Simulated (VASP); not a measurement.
Input of a VASP 6.6.1 run:

The input INCAR:

```
  PREC = Accurate
  ENCUT = 520
  EDIFF = 1E-6
  ISMEAR = 0
  SIGMA = 0.1
  LREAL = F
  LASPH = T
  NELM = 100
  ALGO = Normal
  ISIF = 2
  LWAVE = F
  LCHARG = F
  GGA = PE
  NBANDS = 15
```

The input KPOINTS:

```
regular mesh
0
Gamma
  9 9 9
```

The input POSCAR:

```
BaTe
1.0
    0.0000000000      3.4100000000      3.4100000000
    3.4100000000      0.0000000000      3.4100000000
    3.4100000000      3.4100000000      0.0000000000
Ba Te
1 1
Direct
   -0.0040420000      0.0070370000     -0.0072940000
    0.5045320000      0.5000230000      0.5071330000
```

Potentials or basis: VASP PAW PBE potentials, release 64 (Ba_sv, Te).

Run with:

```console
$ cat potpaw_PBE.64/Ba_sv/POTCAR potpaw_PBE.64/Te/POTCAR > POTCAR
$ mpirun -np 1 vasp_std > vasp.out
```

**Question.** Predict the band gap on the k mesh.

**Answer.** 1.38 eV (least direct gap 1.75 eV).

**Question.** Estimate the pressure.

**Answer.** 4.3 GPa.

**Question.** What does it give for the largest force?

**Answer.** 0.257 eV/Å.

Stress tensor (GPa, compression positive):
```
 4.23 -0.03  0.00
-0.03  4.48 -0.01
 0.00 -0.01  4.20
```

Caveat: the cell stands under pressure; spin-orbit coupling is left out, which moves the levels of the heavy elements. A k mesh can miss the band edges.

Timing: the PBE single point behind this (2 atoms in its input) took 2 min on one MPI rank of Intel Xeon 6975P-C (Granite Rapids). The host was shared with other jobs.
